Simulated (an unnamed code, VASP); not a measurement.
## One calculation of CuAu, two programs

```
Cu Au
1.0
    -3.83764    4.11548   -3.87816
     3.83764    4.08331    3.84599
     3.83746   -4.08330   -3.84581
Cu Au
8 8
Direct
  0.50571 0.01705 0.50809
  0.72993 0.48972 0.74045
  0.27275 0.26384 0.50919
  0.49698 0.73653 0.74158
  0.49699 0.25569 0.26071
  0.25063 0.49558 0.25534
  0.75204 0.25799 0.99432
  0.50569 0.49789 0.98894
  0.28894 0.02471 0.76450
  0.99471 0.25418 0.75435
  0.00798 0.49939 0.49532
  0.74041 0.00437 0.23632
  0.71374 0.72886 0.48516
  0.00799 0.01295 0.00888
  0.99469 0.74062 0.24078
  0.26228 0.74922 0.01334
```

Alike in both runs: functional PBE; k mesh 3 × 3 × 3; occupations gaussian, width 0.1 eV; no spin polarisation.

The unnamed code relaxed the structure, and its values are those at the end. VASP's run is a single point on that final structure, the one shown.

|  | VASP | unnamed code |
| --- | --- | --- |
| version | VASP 6.6.1 | unnamed code |
| potentials or method | VASP PAW PBE potentials, release 64 (Cu, Au) | scalar-relativistic, plane waves, PAW |
| plane-wave cutoff (eV) | 520 | 420 |
| valence electrons in the cell | 176 | 304 |

VASP gave:

- gap on the k mesh at the Fermi level (eV): none
- pressure (GPa): 0.0
- rms of the force components (eV/Å): 0.007

Q: What did the unnamed code give for the same quantities?

A: gap on the k mesh at the Fermi level (eV): none; pressure (GPa): 0.0; rms of the force components (eV/Å): 0.006.

A gap of «none» marks a metal or a gap that the smearing closes. VASP's potentials hold 176 valence electrons a cell and the unnamed code's 304, so a difference there can come from the potentials and not from the codes.

The k mesh is coarse, so the values compare programs but aren't converged. Spin-orbit coupling is off throughout.

How long it took:

|  | unnamed code | VASP |
| --- | --- | --- |
| wall time | 59 s | not given |
| run on | 4 threads | 1 core |
| processor | AMD EPYC 9R45 (Zen 5) | Intel Xeon 8259CL |
| launch command | `dft run input.yaml --threads 4 --pin off --max-ram 9216MiB --backend cpu --events-out ev --progress --plain --runs-dir out` | `mpirun -np 1 vasp_std > vasp.out` |

Each time is that of a single run on a shared host, so it is rough. The unnamed code's time covers its whole relaxation, of 7 steps. The unnamed code was a development build.
